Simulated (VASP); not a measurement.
# CaGe4N (P6/mmm) in VASP: further runs

Runs on CaGe4N. Level: PBE. Tasks: single point, relaxation of cell and atoms.

Everything below comes from runs of VASP 6.6.1. Logs are shortened: lines on timing, memory, paths and dates and some standing lists are left out, and cuts for length are marked.

**1. The cell of the first run**

The structure is hexagonal, space group P6/mmm (No. 191). Conventional cell: a = 5.236 Å, b = 5.236 Å, c = 4.910 Å, α = 90.00°, β = 90.00°, γ = 120.00°. Within 3.2 Å of Ca (site symmetry 6/mmm) lie 2 N at 2.46 Å and 6 Ge at 3.02 Å. Within 3.2 Å of Ge (site symmetry -6m2) lie 5 Ge at 2.46 to 3.02 Å and 3 Ca at 3.02 Å. Ge (site symmetry -6m2) has 5 Ge at 2.46 to 3.02 Å and 3 N at 3.02 Å within 3.2 Å. Within 3.2 Å of N (site symmetry 6/mmm) lie 2 Ca at 2.46 Å and 6 Ge at 3.02 Å.

The cell was generated, and may not be a known phase.

**2. Single point, PBE**

INCAR reads:

```
SYSTEM = CaGe4N
  PREC = Accurate
  ENCUT = 520
  EDIFF = 1E-6
  ISMEAR = 0
  SIGMA = 0.1
  LREAL = .FALSE.
  LASPH = .TRUE.
  NELM = 60
  ALGO = Normal
  ISIF = 2
  LWAVE = .FALSE.
  LCHARG = .FALSE.
  GGA = PE
  NBANDS = 44
```

KPOINTS reads:

```
Automatic mesh
0
G
  6 6 2
  0 0 0
```

POSCAR reads:

```
CaGe4N
1.0
    5.2360466385      0.0000000000      0.0000000000
   -2.6180233193      4.5345494044      0.0000000000
    0.0000000000      0.0000000000      4.9102624219
Ca Ge N
1 4 1
Direct
    0.0000000000      0.0000000000      0.0000000000
    0.3333333333      0.6666666667      0.0000000000
    0.6666666667      0.3333333333      0.0000000000
    0.3333333333      0.6666666667      0.5000000000
    0.6666666667      0.3333333333      0.5000000000
    0.0000000000      0.0000000000      0.5000000000
```

Potentials or basis: VASP PAW PBE potentials, release 64 (Ca_sv, Ge_d, N).

The run is started by

```console
> cat potpaw_PBE.64/Ca_sv/POTCAR potpaw_PBE.64/Ge_d/POTCAR potpaw_PBE.64/N/POTCAR > POTCAR
> mpirun -np 1 vasp_std > vasp.out
```

OUTCAR:

```text
SYSTEM = CaGe4N
   PREC = Accurate
   ENCUT = 520
   EDIFF = 1E-6
   ISMEAR = 0
   LREAL = .FALSE.
   LASPH = .TRUE.
   NELM = 60
   ISIF = 2
   GGA = PE

 ion  position               nearest neighbor table
   1  0.000  0.000  0.000-   6 2.46   6 2.46   2 3.02   3 3.02   3 3.02   2 3.02   3 3.02   2 3.02

   2  0.333  0.667  0.000-   4 2.46   4 2.46   1 3.02   1 3.02   1 3.02
   3  0.667  0.333  0.000-   5 2.46   5 2.46   1 3.02   1 3.02   1 3.02
   4  0.333  0.667  0.500-   2 2.46   2 2.46
   5  0.667  0.333  0.500-   3 2.46   3 2.46
   6  0.000  0.000  0.500-   1 2.46   1 2.46

  LATTYP: Found a hexagonal cell.
 ALAT       =     5.2360466385
 C/A-ratio  =     0.9377804976

  Lattice vectors:

 A1 = (   5.2360466385,   0.0000000000,   0.0000000000)
 A2 = (  -2.6180233193,   4.5345494044,   0.0000000000)
 A3 = (   0.0000000000,   0.0000000000,   4.9102624219)

Analysis of symmetry for initial positions (statically):
=====================================================================
 Subroutine PRICEL returns:
 Original cell was already a primitive cell.

 Routine SETGRP: Setting up the symmetry group for a
 hexagonal supercell.

 Subroutine GETGRP returns: Found 24 space group operations
 (whereof 24 operations were pure point group operations)
 out of a pool of 24 trial point group operations.

The static configuration has the point symmetry D_6h.

Analysis of symmetry for dynamics (positions and initial velocities):
=====================================================================
 Subroutine PRICEL returns:
 Original cell was already a primitive cell.

 Routine SETGRP: Setting up the symmetry group for a
 hexagonal supercell.

 Subroutine GETGRP returns: Found 24 space group operations
 (whereof 24 operations were pure point group operations)
 out of a pool of 24 trial point group operations.

The dynamic configuration has the point symmetry D_6h.

 Subroutine INISYM returns: Found 24 space group operations
 (whereof 24 operations are pure point group operations),
 and found     1 'primitive' translations

----------------------------------------------------------------------------------------

                                     Primitive cell

  volume of cell :     116.5849

  direct lattice vectors                    reciprocal lattice vectors
     5.236046639  0.000000000  0.000000000     0.190983784  0.110264539  0.000000000
    -2.618023319  4.534549404  0.000000000     0.000000000  0.220529078  0.000000000
     0.000000000  0.000000000  4.910262422     0.000000000  0.000000000  0.203655103

  length of vectors
     5.236046639  5.236046639  4.910262422     0.220529078  0.220529078  0.203655103

  position of ions in fractional coordinates (direct lattice)
     0.000000000  0.000000000  0.000000000
     0.333333333  0.666666667  0.000000000
     0.666666667  0.333333333  0.000000000
     0.333333333  0.666666667  0.500000000
     0.666666667  0.333333333  0.500000000
     0.000000000  0.000000000  0.500000000

  ion indices of the primitive-cell ions
   primitive index   ion index
                 1           1
                 2           2
                 3           3
                 4           4
                 5           5
                 6           6

----------------------------------------------------------------------------------------

 KPOINTS: Automatic mesh

Automatic generation of k-mesh.
 Grid dimensions read from file:
 generate k-points for:    6    6    2

 Generating k-lattice:

  Cartesian coordinates                     Fractional coordinates (reciprocal lattice)
     0.031830631  0.018377423  0.000000000     0.166666667  0.000000000  0.000000000
     0.000000000  0.036754846  0.000000000     0.000000000  0.166666667  0.000000000
     0.000000000  0.000000000  0.101827552     0.000000000  0.000000000  0.500000000

  Length of vectors
     0.036754846  0.036754846  0.101827552

  Shift w.r.t. Gamma in fractional coordinates (k-lattice)
     0.000000000  0.000000000  0.000000000

 Subroutine IBZKPT returns following result:
 ===========================================

 Found     14 irreducible k-points:

 Following reciprocal coordinates:
            Coordinates               Weight
  0.000000  0.000000  0.000000      1.000000
  0.166667 -0.000000  0.000000      6.000000
  0.333333 -0.000000  0.000000      6.000000
  0.500000  0.000000  0.000000      3.000000
  0.166667  0.166667  0.000000      6.000000
  0.333333  0.166667  0.000000     12.000000
  0.333333  0.333333  0.000000      2.000000
  0.000000  0.000000  0.500000      1.000000
  0.166667 -0.000000  0.500000      6.000000
  0.333333 -0.000000  0.500000      6.000000
  0.500000  0.000000  0.500000      3.000000
  0.166667  0.166667  0.500000      6.000000
  0.333333  0.166667  0.500000     12.000000
  0.333333  0.333333  0.500000      2.000000
   k-points           NKPTS =     14   k-points in BZ     NKDIM =     14   number of bands    NBANDS=     44
   number of dos      NEDOS =    301   number of ions     NIONS =      6
   total plane-waves  NPLWV =  64000
   dimension x,y,z NGX =    40 NGY =   40 NGZ =   40
   dimension x,y,z NGXF=    80 NGYF=   80 NGZF=   80
   ions per type =               1   4   1
   NGX,Y,Z   is equivalent  to a cutoff of  12.70, 12.70, 13.54 a.u.
   NGXF,Y,Z  is equivalent  to a cutoff of  25.40, 25.40, 27.09 a.u.
 SYSTEM =  CaGe4N
   PREC   = accura    normal or accurate (medium, high low for compatibility)
   ISTART =      0    job   : 0-new  1-cont  2-samecut
   ICHARG =      2    charge: 1-file 2-atom 10-const
   ISPIN  =      1    spin polarized calculation?
   LNONCOLLINEAR =      F non collinear calculations
   LSORBIT =      F    spin-orbit coupling
   LASPH  =      T    aspherical Exc in radial PAW
   ENCUT  =  520.0 eV  38.22 Ry    6.18 a.u.   9.74  9.74  9.13*2*pi/ulx,y,z
   NELM   =     60;   NELMIN=  2; NELMDL= -5     # of ELM steps
   EDIFF  = 0.1E-05   stopping-criterion for ELM
   LREAL  =      F    real-space projection
   EDIFFG = 0.1E-04   stopping-criterion for IOM
   NSW    =      0    number of steps for IOM
   IBRION =     -1    ionic relax: 0-MD 1-quasi-New 2-CG
   NFREE  =      0    steps in history (QN), initial steepest desc. (CG)
   ISIF   =      2    stress and relaxation
   ISYM   =      2    0-nonsym 1-usesym 2-fastsym
   POTIM  = 0.5000    time-step for ionic-motion
   TEBEG  =    0.0;   TEEND  =   0.0 temperature during run
   PSTRESS=    0.0 pullay stress
   NELECT =      71.0000    total number of electrons
   NUPDOWN=      -1.0000    fix difference up-down
   EMIN   =  10.00;   EMAX   =-10.00  energy-range for DOS
   EFERMI =   0.00;   METHOD = LEGACY
   ISMEAR =     0;   SIGMA  =   0.10  broadening in eV -4-tet -1-fermi 0-gaus
   EFERMI_NEDOS =   21; number of points for ismear=-14 and -15
   IALGO  =     38    algorithm
   IMIX   =      4    mixing-type and parameters
     AMIX     =   0.40;   BMIX     =  1.00
     AMIX_MAG =   1.60;   BMIX_MAG =  1.00
  volume/ion in A,a.u.               =      19.43       131.13
  Fermi-wavevector in a.u.,A,eV,Ry     =   1.387651  2.622280 26.199032  1.925575
  Thomas-Fermi vector in A             =   2.511852
   LORBIT       =      0    0 simple, 1 ext, 2 COOP (PROOUT), +10 PAW based schemes
   GGA     = PE    functional components
   LHFCALC =     F    Hartree Fock is set to
   AEXX    =    0.0000 exact exchange contribution
   IVDW    =     0    specifies the selected vdW correction
   LEPSILON=     F    determine dielectric tensor
   LRPA    =     F    only Hartree local field effects (RPA)
 non-spin polarized calculation
 Gauss-broadening in eV      SIGMA  =   0.10
  energy-cutoff  :      520.00
  volume of cell :      116.58
 maximum number of plane-waves:      3187
 NGX is ok and might be reduce to    40

 number of electron      71.0000036 magnetization

 Free energy of the ion-electron system (eV)
  ---------------------------------------------------
  ext. energy  EPLUGINS =         0.00000000
  ---------------------------------------------------
  free energy    TOTEN  =       -26.08118708 eV

  energy without entropy =      -26.07507803  energy(sigma->0) =      -26.07813256

 E-fermi :   5.0448     XC(G=0): -10.4884

 val. band max:        5.0296455663   @ k =   0.3333   0.3333   0.5000
 cond. band min:       5.1483409421   @ k =   0.3333   0.3333   0.0000
 fundamental gap:      0.1186953758
 Fermi energy:         5.0447580353

 k-point     1 :       0.0000    0.0000    0.0000
  band No.  band energies     occupation
      1     -35.0737      2.00000
      2     -20.1432      2.00000
      3     -20.1197      2.00000
      4     -19.9842      2.00000
      5     -19.9842      2.00000
      6     -19.9640      2.00000
[... 36 lines left out ...]
     43      10.5122      0.00000
     44      10.5376      0.00000

 k-point     2 :       0.1667   -0.0000    0.0000
  band No.  band energies     occupation
      1     -35.0737      2.00000
      2     -20.1420      2.00000
      3     -20.1213      2.00000
      4     -19.9847      2.00000
      5     -19.9831      2.00000
      6     -19.9681      2.00000
[... 36 lines left out ...]
     43       9.9967      0.00000
     44      10.5160      0.00000

 k-point     3 :       0.3333   -0.0000    0.0000
  band No.  band energies     occupation
      1     -35.0735      2.00000
      2     -20.1389      2.00000
      3     -20.1253      2.00000
      4     -19.9857      2.00000
      5     -19.9804      2.00000
      6     -19.9741      2.00000
[... 506 lines left out ...]
     43       9.0329      0.00000
     44       9.4495      0.00000

 k-point    14 :       0.3333    0.3333    0.5000
  band No.  band energies     occupation
      1     -35.0730      2.00000
      2     -19.9823      2.00000
      3     -19.9747      2.00000
      4     -19.9747      2.00000
      5     -19.9452      2.00000
      6     -19.9391      2.00000
[... 36 lines left out ...]
     43       9.3813      0.00000
     44       9.9738      0.00000

------------------------ aborting loop because EDIFF is reached ----------------------------------------

  FORCE on cell =-STRESS in cart. coord.  units (eV):
  Direction    XX          YY          ZZ          XY          YZ          ZX
  --------------------------------------------------------------------------------------
  -------------------------------------------------------------------------------------
  Total        0.1349806      0.1349806      0.0790167     -0.0000000     -0.0000000      0.0000000
  in kB        1.8549819      1.8549819      1.0858933     -0.0000000     -0.0000000      0.0000000
  external PRESSURE =       1.5986191 kB  Pullay stress =       0.0000000 kB

 VOLUME and BASIS-vectors are now :
 -----------------------------------------------------------------------------
  energy-cutoff  :      520.00
  volume of cell :      116.58
      direct lattice vectors                 reciprocal lattice vectors
     5.236046639  0.000000000  0.000000000     0.190983784  0.110264539  0.000000000
    -2.618023319  4.534549404  0.000000000     0.000000000  0.220529078  0.000000000
     0.000000000  0.000000000  4.910262422     0.000000000  0.000000000  0.203655103

 POSITION                                       TOTAL-FORCE (eV/Angst)
 -----------------------------------------------------------------------------------
      0.00000      0.00000      0.00000        -0.000000     -0.000000     -0.000000
     -0.00000      3.02303      0.00000         0.000000     -0.000000     -0.000000
      2.61802      1.51152      0.00000        -0.000000      0.000000      0.000000
     -0.00000      3.02303      2.45513         0.000000     -0.000000      0.000000
      2.61802      1.51152      2.45513        -0.000000      0.000000     -0.000000
      0.00000      0.00000      2.45513        -0.000000     -0.000000     -0.000000
 -----------------------------------------------------------------------------------
    total drift:                                0.000000     -0.000000     -0.000000

  FREE ENERGIE OF THE ION-ELECTRON SYSTEM (eV)
  ---------------------------------------------------
  free  energy   TOTEN  =       -26.0811870807 eV

  energy  without entropy=      -26.0750780331  energy(sigma->0) =      -26.07813256
```

Wall time 2.1 min (1 thread of Oxide Virtual Turin-like, shared host); peak memory 0.23 GiB.

Results:

* Free energy: -26.0812 eV
* Pressure: 0.2 GPa
* Band gap on the k mesh: zero (an odd number of electrons rules out a gap without spin polarisation)

Caveat: the k points lie up to 0.64 Å⁻¹ apart, too coarse for converged energies and pressures of a metal; an odd number of electrons without spin polarisation forces a metal; a magnetic or distorted state may lie lower.

**3. Relaxation of cell and atoms, PBE**

INCAR reads:

```
PREC = Accurate
ENCUT = 600
EDIFF = 1E-7
ISMEAR = 0
SIGMA = 0.1
LREAL = False
LASPH = True
NELM = 80
ALGO = Fast
ISIF = 3
LWAVE = False
LCHARG = False
GGA = PE
IBRION = 2
NSW = 90
EDIFFG = -0.04
```

KPOINTS reads:

```
Automatic mesh
0
Gamma
  6 6 4
```

POSCAR is that of step 2.

Potentials or basis: VASP PAW PBE potentials, release 64 (Ca_sv, Ge_d, N).

The run is started by

```console
> cat potpaw_PBE.64/Ca_sv/POTCAR potpaw_PBE.64/Ge_d/POTCAR potpaw_PBE.64/N/POTCAR > POTCAR
> mpirun -np 1 vasp_std > vasp.out
```

OUTCAR:

```text
PREC = Accurate
   ENCUT = 600
   EDIFF = 1E-7
   ISMEAR = 0
   LREAL = False
   LASPH = True
   NELM = 80
   ISIF = 3
   GGA = PE
   IBRION = 2
   NSW = 90
   EDIFFG = -0.04

 ion  position               nearest neighbor table
   1  0.000  0.000  0.000-   6 2.46   6 2.46   2 3.02   3 3.02   3 3.02   2 3.02   3 3.02   2 3.02

   2  0.333  0.667  0.000-   4 2.46   4 2.46   1 3.02   1 3.02   1 3.02
   3  0.667  0.333  0.000-   5 2.46   5 2.46   1 3.02   1 3.02   1 3.02
   4  0.333  0.667  0.500-   2 2.46   2 2.46
   5  0.667  0.333  0.500-   3 2.46   3 2.46
   6  0.000  0.000  0.500-   1 2.46   1 2.46

  LATTYP: Found a hexagonal cell.
 ALAT       =     5.2360466385
 C/A-ratio  =     0.9377804976

  Lattice vectors:

 A1 = (   5.2360466385,   0.0000000000,   0.0000000000)
 A2 = (  -2.6180233193,   4.5345494044,   0.0000000000)
 A3 = (   0.0000000000,   0.0000000000,   4.9102624219)

Analysis of symmetry for initial positions (statically):
=====================================================================
 Subroutine PRICEL returns:
 Original cell was already a primitive cell.

 Routine SETGRP: Setting up the symmetry group for a
 hexagonal supercell.
[... 160 lines left out ...]
 maximum number of plane-waves:      3912
 NGX is ok and might be reduce to    42

--------------------------------------- Ionic step        1  -------------------------------------------

 number of electron      71.0000055 magnetization

 Free energy of the ion-electron system (eV)
  ---------------------------------------------------
  ext. energy  EPLUGINS =         0.00000000
  ---------------------------------------------------
  free energy    TOTEN  =       -25.13304178 eV

  energy without entropy =      -25.11803180  energy(sigma->0) =      -25.12553679

------------------------ aborting loop EDIFF was not reached (unconverged)  ----------------------------

  FORCE on cell =-STRESS in cart. coord.  units (eV):
  Direction    XX          YY          ZZ          XY          YZ          ZX
  --------------------------------------------------------------------------------------
  -------------------------------------------------------------------------------------
  Total       -3.3228769     -3.3228769      8.7626221      0.0000000     -0.0000000     -0.0000000
  in kB      -45.6648978    -45.6648978    120.4210245      0.0000000     -0.0000000     -0.0000000
  external PRESSURE =       9.6970763 kB  Pullay stress =       0.0000000 kB
[... 187 lines left out ...]
--------------------------------------- Ionic step        6  -------------------------------------------

 number of electron      71.0000046 magnetization

 Free energy of the ion-electron system (eV)
  ---------------------------------------------------
  ext. energy  EPLUGINS =         0.00000000
  ---------------------------------------------------
  free energy    TOTEN  =       -25.48507635 eV

  energy without entropy =      -25.47598427  energy(sigma->0) =      -25.48053031

 E-fermi :   5.1870     XC(G=0): -10.6412

 val. band max:        5.1792979150   @ k =   0.1667   0.1667   0.0000
 cond. band min:       5.2191596844   @ k =   0.3333   0.1667   0.5000
 fundamental gap:      0.0398617694
 Fermi energy:         5.1869759594

 k-point     1 :       0.0000    0.0000    0.0000
  band No.  band energies     occupation
      1     -35.0734      2.00000
      2     -19.6564      2.00000
      3     -19.6177      2.00000
      4     -19.5851      2.00000
      5     -19.5851      2.00000
      6     -19.5622      2.00000
[... 967 lines left out ...]
  FREE ENERGIE OF THE ION-ELECTRON SYSTEM (eV)
  ---------------------------------------------------
  free  energy   TOTEN  =       -25.4850763466 eV

  energy  without entropy=      -25.4759842736  energy(sigma->0) =      -25.48053031

 reached required accuracy - stopping structural energy minimisation
```

CONTCAR:

```text
CaGe4N
   1.00000000000000
     5.0370040999089021    0.0000000000021401   -0.0000000000000000
    -2.5185020500006967    4.3621735095386889   -0.0000000000000000
    -0.0000000000000000   -0.0000000000000000    5.1580102806531105
  Ca              Ge              N
     1     4     1
Direct
     1.0000000000000000    0.0000000000000000    0.0000000000000000
     0.3333333332999970    0.6666666667000030    1.0000000000000000
     0.6666666667000030    0.3333333332999970    0.0000000000000000
     0.3333333332999970    0.6666666667000030    0.5000000000000000
     0.6666666667000030    0.3333333332999970    0.5000000000000000
     1.0000000000000000    0.0000000000000000    0.5000000000000000

  0.00000000E+00  0.00000000E+00  0.00000000E+00
  0.00000000E+00  0.00000000E+00  0.00000000E+00
  0.00000000E+00  0.00000000E+00  0.00000000E+00
  0.00000000E+00  0.00000000E+00  0.00000000E+00
  0.00000000E+00  0.00000000E+00  0.00000000E+00
  0.00000000E+00  0.00000000E+00  0.00000000E+00
```

Run time: 66 min. Hardware: 1 thread of Oxide Virtual Turin-like, shared host; peak memory 0.31 GiB.

Results:

```yaml
Free_energy: -25.4851 eV
Relaxed_volume: 18.89 Å³/atom
Relaxed_cell: a = 5.037 Å, b = 5.037 Å, c = 5.158 Å, α = 90.00°, β = 90.00°, γ = 120.00°
Space_group_after_relaxing_to_0.1_Å: P6/mmm (No. 191)
Energy_gained_by_relaxing: 58.7 meV/atom
Ionic_steps: 6
Pressure_after_relaxing: 0.0 GPa
Band_gap_on_the_k_mesh: zero (an odd number of electrons rules out a gap without spin polarisation)
```

Stress tensor (GPa, compression positive):
```
-0.02  0.00  0.00
 0.00 -0.02  0.00
 0.00  0.00  0.13
```

The path:
```csv
step,energy change (eV),largest force (eV/Å),pressure (GPa),volume (Å³)
1,0.0000,0.0000,0.97,116.58
2,-0.3077,0.0000,-2.62,118.22
3,-0.3163,0.0000,-2.33,118.00
4,-0.3514,0.0000,-0.14,113.50
5,-0.3514,0.0000,-0.16,113.52
6,-0.3520,0.0000,0.03,113.33
```

Final structure:
```
Ca Ge N
1.0
     5.03700    0.00000    0.00000
    -2.51850    4.36217    0.00000
     0.00000    0.00000    5.15801
Ca Ge N
1 4 1
Cartesian
  5.0370 0.0000 0.0000
  0.0000 2.9081 5.1580
  2.5185 1.4541 0.0000
  0.0000 2.9081 2.5790
  2.5185 1.4541 2.5790
  5.0370 0.0000 2.5790
```

Levels at points of the mesh, in eV from the Fermi level:
```
           k point  band 34  band 35  band 36  band 37  band 38  band 39
(0.00, 0.00, 0.00)    -2.13    -1.52    -0.29     0.12     0.12     1.86
(0.50, 0.00, 0.00)    -1.27    -0.70    -0.22    34.99    37.91    38.64
(0.00, 0.00, 0.50)    -1.69    -1.63    -1.63     1.40     1.41    25.81
(0.50, 0.00, 0.50)    -0.45    23.42    29.71    31.76    34.29    36.64
```

Caveat: an odd number of electrons without spin polarisation forces a metal; a magnetic or distorted state may lie lower.

(Part 1 of 2 ends here.)

The gap in the log of VASP goes by the Fermi energy; the results here count the filled bands.